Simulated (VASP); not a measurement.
# NiO (P2/m) in VASP: notebook, part 2 of 2

VASP 6.6.1.

**3. Single point, PBE**

This run uses another cell than the first one, of 11.74 Å³/atom.

INCAR reads:

```
PREC = Accurate ; ENCUT = 700
EDIFF = 1E-6 ; ISMEAR = 0
SIGMA = 0.1 ; LREAL = False
LASPH = True ; NELM = 120
ALGO = Normal ; ISIF = 2
LWAVE = False ; LCHARG = True
GGA = PE ; LELF = True
LVHAR = True ; NBANDS = 32
GGA_COMPAT = False
```

KPOINTS reads:

```
regular mesh
0
Gamma
  6 6 4
```

POSCAR reads:

```
NiO
1.0
    3.5957334639      0.0000000000      0.0123167556
    0.0000000000      2.6429907451      0.0000000000
   -0.0379813296      0.0000000000      4.9395995310
Ni O
2 2
Direct
    0.0000000000      0.0000000000      0.0000000000
    0.0000000000      0.0000000000      0.5000000000
    0.8273803888      0.5000000000      0.2494869475
    0.1726196112      0.5000000000      0.7505130525
```

Potentials or basis: VASP PAW PBE potentials, release 64 (Ni_sv_GW, O).

Run with:

```bash
cat potpaw_PBE.64/Ni_sv_GW/POTCAR potpaw_PBE.64/O/POTCAR > POTCAR
mpirun -np 1 vasp_std > vasp.out
```

OUTCAR:

```text
PREC = Accurate
   ENCUT = 700
   EDIFF = 1E-6
   ISMEAR = 0
   LREAL = False
   LASPH = True
   NELM = 120
   ISIF = 2
   GGA = PE

 ion  position               nearest neighbor table
   1  0.000  0.000  0.000-   3 1.91   4 1.91   3 1.91   4 1.91   2 2.47   2 2.47
   2  0.000  0.000  0.500-   3 1.91   4 1.91   3 1.91   4 1.91   1 2.47   1 2.47
   3  0.827  0.500  0.249-   2 1.91   2 1.91   1 1.91   1 1.91
   4  0.173  0.500  0.751-   2 1.91   2 1.91   1 1.91   1 1.91

  LATTYP: Found a simple monoclinic cell.
 ALAT       =     3.5957545586
 B/A-ratio  =     0.7350309099
 C/A-ratio  =     1.3737716161
 COS(beta)  =    -0.0042636200

  Lattice vectors:

 A1 = (   3.5957334639,   0.0000000000,   0.0123167556)
 A2 = (   0.0000000000,   2.6429907451,   0.0000000000)
 A3 = (  -0.0379813296,   0.0000000000,   4.9395995310)

Analysis of symmetry for initial positions (statically):
=====================================================================
 Subroutine PRICEL returns:
 Original cell was already a primitive cell.

 Routine SETGRP: Setting up the symmetry group for a
 simple monoclinic supercell.

 Subroutine GETGRP returns: Found  4 space group operations
 (whereof  4 operations were pure point group operations)
 out of a pool of  4 trial point group operations.

The static configuration has the point symmetry C_2h.

Analysis of symmetry for dynamics (positions and initial velocities):
=====================================================================
 Subroutine PRICEL returns:
 Original cell was already a primitive cell.

 Routine SETGRP: Setting up the symmetry group for a
 simple monoclinic supercell.

 Subroutine GETGRP returns: Found  4 space group operations
 (whereof  4 operations were pure point group operations)
 out of a pool of  4 trial point group operations.

The dynamic configuration has the point symmetry C_2h.

 Subroutine INISYM returns: Found  4 space group operations
 (whereof  4 operations are pure point group operations),
 and found     1 'primitive' translations

----------------------------------------------------------------------------------------

                                     Primitive cell

  volume of cell :      46.9447

  direct lattice vectors                    reciprocal lattice vectors
     3.595733464  0.000000000  0.012316756     0.278100052  0.000000000  0.002138353
     0.000000000  2.642990745  0.000000000     0.000000000  0.378359251  0.000000000
    -0.037981330  0.000000000  4.939599531    -0.000693435  0.000000000  0.202440229

  length of vectors
     3.595754559  2.642990745  4.939745551     0.278108273  0.378359251  0.202441417

  position of ions in fractional coordinates (direct lattice)
     0.000000000  0.000000000  0.000000000
     0.000000000  0.000000000  0.500000000
     0.827380389  0.500000000  0.249486948
     0.172619611  0.500000000  0.750513052

  ion indices of the primitive-cell ions
   primitive index   ion index
                 1           1
                 2           2
                 3           3
                 4           4

----------------------------------------------------------------------------------------

 KPOINTS: regular mesh

Automatic generation of k-mesh.
 Grid dimensions read from file:
 generate k-points for:    6    6    4

 Generating k-lattice:

  Cartesian coordinates                     Fractional coordinates (reciprocal lattice)
     0.046350009  0.000000000  0.000356392     0.166666667  0.000000000  0.000000000
     0.000000000  0.063059875  0.000000000     0.000000000  0.166666667  0.000000000
    -0.000173359  0.000000000  0.050610057     0.000000000  0.000000000  0.250000000

  Length of vectors
     0.046351379  0.063059875  0.050610354

  Shift w.r.t. Gamma in fractional coordinates (k-lattice)
     0.000000000  0.000000000  0.000000000

 Subroutine IBZKPT returns following result:
 ===========================================

 Found     56 irreducible k-points:

 Following reciprocal coordinates:
            Coordinates               Weight
  0.000000  0.000000  0.000000      1.000000
  0.166667  0.000000  0.000000      2.000000
  0.333333  0.000000  0.000000      2.000000
  0.500000  0.000000  0.000000      1.000000
  0.000000  0.166667  0.000000      2.000000
  0.166667  0.166667  0.000000      4.000000
[... 16 lines left out ...]
  0.000000  0.166667  0.250000      4.000000
  0.166667  0.166667  0.250000      4.000000
 [... further k-points ...]
   k-points           NKPTS =     56   k-points in BZ     NKDIM =     56   number of bands    NBANDS=     32
   number of dos      NEDOS =    301   number of ions     NIONS =      4
   total plane-waves  NPLWV =  36864
   dimension x,y,z NGX =    32 NGY =   24 NGZ =   48
   dimension x,y,z NGXF=    64 NGYF=   48 NGZF=   96
   ions per type =               2   2
   NGX,Y,Z   is equivalent  to a cutoff of  14.79, 15.10, 16.15 a.u.
   NGXF,Y,Z  is equivalent  to a cutoff of  29.59, 30.19, 32.31 a.u.
 SYSTEM =  unknown system
   PREC   = accura    normal or accurate (medium, high low for compatibility)
   ISTART =      0    job   : 0-new  1-cont  2-samecut
   ICHARG =      2    charge: 1-file 2-atom 10-const
   ISPIN  =      1    spin polarized calculation?
   LNONCOLLINEAR =      F non collinear calculations
   LSORBIT =      F    spin-orbit coupling
   LASPH  =      T    aspherical Exc in radial PAW
   ENCUT  =  700.0 eV  51.45 Ry    7.17 a.u.   7.76  5.70 10.66*2*pi/ulx,y,z
   NELM   =    120;   NELMIN=  2; NELMDL= -5     # of ELM steps
   EDIFF  = 0.1E-05   stopping-criterion for ELM
   LREAL  =      F    real-space projection
   EDIFFG = 0.1E-04   stopping-criterion for IOM
   NSW    =      0    number of steps for IOM
   IBRION =     -1    ionic relax: 0-MD 1-quasi-New 2-CG
   NFREE  =      0    steps in history (QN), initial steepest desc. (CG)
   ISIF   =      2    stress and relaxation
   ISYM   =      2    0-nonsym 1-usesym 2-fastsym
   POTIM  = 0.5000    time-step for ionic-motion
   TEBEG  =    0.0;   TEEND  =   0.0 temperature during run
   PSTRESS=    0.0 pullay stress
   NELECT =      48.0000    total number of electrons
   NUPDOWN=      -1.0000    fix difference up-down
   EMIN   =  10.00;   EMAX   =-10.00  energy-range for DOS
   EFERMI =   0.00;   METHOD = LEGACY
   ISMEAR =     0;   SIGMA  =   0.10  broadening in eV -4-tet -1-fermi 0-gaus
   EFERMI_NEDOS =   21; number of points for ismear=-14 and -15
   IALGO  =     38    algorithm
   IMIX   =      4    mixing-type and parameters
     AMIX     =   0.40;   BMIX     =  1.00
     AMIX_MAG =   1.60;   BMIX_MAG =  1.00
  volume/ion in A,a.u.               =      11.74        79.20
  Fermi-wavevector in a.u.,A,eV,Ry     =   1.649275  3.116678 37.009327  2.720109
  Thomas-Fermi vector in A             =   2.738423
   LORBIT       =      0    0 simple, 1 ext, 2 COOP (PROOUT), +10 PAW based schemes
   GGA     = PE    functional components
   LHFCALC =     F    Hartree Fock is set to
   AEXX    =    0.0000 exact exchange contribution
   IVDW    =     0    specifies the selected vdW correction
   LEPSILON=     F    determine dielectric tensor
   LRPA    =     F    only Hartree local field effects (RPA)
 non-spin polarized calculation
 Gauss-broadening in eV      SIGMA  =   0.10
  energy-cutoff  :      700.00
  volume of cell :       46.94
 maximum number of plane-waves:      2000
   NGX = 15   NGY = 11   NGZ = 21

 number of electron      47.9999979 magnetization

 Free energy of the ion-electron system (eV)
  ---------------------------------------------------
  ext. energy  EPLUGINS =         0.00000000
  ---------------------------------------------------
  free energy    TOTEN  =       -24.89312412 eV

  energy without entropy =      -24.88271308  energy(sigma->0) =      -24.88791860

 E-fermi :   3.8246     XC(G=0): -11.0856

 val. band max:        3.8074676989   @ k =   0.3333   0.0000   0.0000
 cond. band min:       3.8564112380   @ k =   0.1667   0.0000   0.2500
 fundamental gap:      0.0489435392
 Fermi energy:         3.8245762597

 k-point     1 :       0.0000    0.0000    0.0000
  band No.  band energies     occupation
      1     -99.3626      2.00000
      2     -99.3495      2.00000
      3     -60.2161      2.00000
      4     -60.0918      2.00000
      5     -60.0241      2.00000
      6     -60.0105      2.00000
[... 829 lines left out ...]
     31      17.0997      0.00000
     32      18.4894      0.00000

 [... further k-points ...]

------------------------ aborting loop because EDIFF is reached ----------------------------------------

  FORCE on cell =-STRESS in cart. coord.  units (eV):
  Direction    XX          YY          ZZ          XY          YZ          ZX
  --------------------------------------------------------------------------------------
  -------------------------------------------------------------------------------------
  Total       -0.1511899     -0.0535538     -0.0614223      0.0000000      0.0000000      0.0034469
  in kB       -5.1599680     -1.8277394     -2.0962835      0.0000000      0.0000000      0.1176407
  external PRESSURE =      -3.0279970 kB  Pullay stress =       0.0000000 kB

 VOLUME and BASIS-vectors are now :
 -----------------------------------------------------------------------------
  energy-cutoff  :      700.00
  volume of cell :       46.94
      direct lattice vectors                 reciprocal lattice vectors
     3.595733464  0.000000000  0.012316756     0.278100052  0.000000000  0.002138353
     0.000000000  2.642990745  0.000000000     0.000000000  0.378359251  0.000000000
    -0.037981330  0.000000000  4.939599531    -0.000693435  0.000000000  0.202440229

 POSITION                                       TOTAL-FORCE (eV/Angst)
 -----------------------------------------------------------------------------------
      0.00000      0.00000      0.00000         0.000000     -0.000000      0.000000
     -0.01899      0.00000      2.46980         0.000000     -0.000000      0.000000
      2.96556      1.32150      1.24256        -0.017211     -0.000000      0.000262
      0.59219      1.32150      3.70936         0.017211      0.000000     -0.000262
 -----------------------------------------------------------------------------------
    total drift:                               -0.000000      0.000000      0.000000

  FREE ENERGIE OF THE ION-ELECTRON SYSTEM (eV)
  ---------------------------------------------------
  free  energy   TOTEN  =       -24.8931241235 eV

  energy  without entropy=      -24.8827130812  energy(sigma->0) =      -24.88791860
```

stdout:

```text
POSCAR found type information on POSCAR NiO
 POSCAR found :  2 types and       4 ions
 scaLAPACK will be used
 LDA part: xc-table for (Slater+PW92), standard interpolation
 POSCAR, INCAR and KPOINTS ok, starting setup
 FFT: planning ... GRIDC
 FFT: planning ... GRID_SOFT
 FFT: planning ... GRID
 WAVECAR not read
 entering main loop
```

Wall time 75 s (1 thread of Intel Xeon 6975P-C (Granite Rapids), shared host); peak memory 0.27 GiB.

Results:

```
Free energy            : -24.8931 eV
Pressure               : -0.3 GPa
Largest force          : 0.017 eV/Å
Band gap on the k mesh : zero (bands 24 and 25 overlap by 0.07 eV)
```

Forces in eV/Å, atoms in the order of the input:
```
Ni   0.000  0.000  0.000
Ni   0.000  0.000  0.000
O   -0.017  0.000  0.000
O    0.017  0.000  0.000
```

Caveat: the k points lie up to 0.40 Å⁻¹ apart; the run has no spin polarisation; semilocal functionals often make such compounds metallic where correlation or magnetic order opens a gap, which also shifts bond lengths.

The gap in the log of VASP goes by the Fermi energy; the results here count the filled bands.